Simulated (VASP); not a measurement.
Write the native input for VASP 6.6.1 that does the following.

- Task: single point
- Functional: PBE
- Potentials or basis: VASP PAW PBE potentials, release 64 (Si, W_sv)
- Cutoff: 520 eV
- k mesh: 11 × 8 × 1
- Occupations: gaussian, width 0.1 eV
- Spin: no spin polarisation
- Dipole correction: yes
- Further INCAR settings: ALGO = Normal; EDIFF = 1e-07; NBANDS = 56; ISYM = 0

The structure of Si2W lies in POSCAR:

```
Si2W
1.0
    3.2289953186      0.0000000000      0.0000000000
   -1.6144976593      4.2518641777      0.0000000000
    0.0000000000      0.0000000000     25.9603147269
Si W
8 4
Direct
    0.4415343575      0.8830292583      0.2927221327
    0.8616772488      0.7235325137      0.3640155602
    0.5756316809      0.1512118346      0.4033864343
    0.0033008225      0.0065546590      0.4805946703
    0.7176169334      0.4352812834      0.5194053449
    0.1452874157      0.2906268330      0.5966136253
    0.8592401301      0.7183020229      0.6359845403
    0.2793836735      0.5588065200      0.7072778274
    0.1511740543      0.3024471734      0.3305026765
    0.2897664548      0.5795565874      0.4432309299
    0.4311513976      0.8622784632      0.5567689252
    0.5697459105      0.1393930104      0.6694973330
```

One way to write it, as run:

INCAR

```
PREC = Accurate
ENCUT = 520
EDIFF = 1E-7
ISMEAR = 0
SIGMA = 0.1
LREAL = F
LASPH = T
NELM = 60
ALGO = Normal
ISIF = 2
LWAVE = F
LCHARG = T
LDIPOL = T
IDIPOL = 3
DIPOL = 0.5 0.5 0.500
GGA = PE
LELF = T
LVHAR = T
LVACPOTAV = T
NBANDS = 56
ISYM = 0
```

KPOINTS

```
regular mesh
0
Gamma
  11 8 1
```

Potentials or basis: VASP PAW PBE potentials, release 64 (Si, W_sv).

Launch:

```sh
$ cat potpaw_PBE.64/Si/POTCAR potpaw_PBE.64/W_sv/POTCAR > POTCAR
$ mpirun -np 1 vasp_std > vasp.out
```

It gave:

```json
{
 "Largest force": "0.019 eV/Å",
 "Band gap on the k mesh": "zero (bands 44 and 45 overlap by 0.87 eV)"
}
```

Caveat: spin-orbit coupling is left out, which moves the levels of the heavy elements.

Run time: 33 min on 1 thread of AMD EPYC 9R14 (Zen 4), on a shared host, peak memory 0.79 GiB.
